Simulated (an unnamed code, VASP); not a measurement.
**Two plane-wave programs on BeAl6**

```
Be Al
1.0
     5.44426   -0.17315    0.03081
    -0.17991    4.94503    0.51863
     0.03392    0.52976    4.43242
Be Al
1 6
Direct
  0.16496 0.01425 0.96766
  0.65597 0.09165 0.92425
  0.87971 0.56341 0.05495
  0.89528 0.92814 0.46352
  0.12542 0.42139 0.57432
  0.39022 0.94448 0.46885
  0.38845 0.53669 0.04644
```

Change from the starting cell: cell x1, atoms moved at random (sigma 0.1 Å) and cell strained at random (1.5 %), then relaxed without symmetry.

Alike in both runs: functional PBE; k mesh 4 × 4 × 4; occupations gaussian, width 0.2 eV; no spin polarisation.

The unnamed code relaxed the structure, and its values are those at the end. VASP's run is a single point on that final structure, the one shown.

```csv
,VASP,unnamed code
version,VASP 6.6.1,unnamed code
potentials or method,"VASP PAW PBE potentials, release 64 (Be, Al)","scalar-relativistic, plane waves, PAW"
plane-wave cutoff (eV),520,420
valence electrons in the cell,20,20
```

VASP gave:

| Quantity | Value |
| --- | --- |
| gap on the k mesh at the Fermi level (eV) | none |
| pressure (GPa) | 0.0 |
| rms of the force components (eV/Å) | 0.004 |

Problem. Estimate the unnamed code's values.

Solution. gap on the k mesh at the Fermi level (eV): none; pressure (GPa): 0.0; rms of the force components (eV/Å): 0.003.

A gap of «none» marks a metal or a gap that the smearing closes.

The k mesh is coarse, so the values compare programs but aren't converged.

How long it took:

- unnamed code: 184 s of wall time on 1 thread of an Intel Xeon Platinum 8488C (Sapphire Rapids), started by `dft run input.yaml --threads 1 --pin off --max-ram 2048MiB --backend cpu --events-out ev --progress --plain --runs-dir out`.

Each time is that of a single run on a shared host, so it is rough. The unnamed code's time covers its whole relaxation, of 22 steps. The unnamed code was a development build.
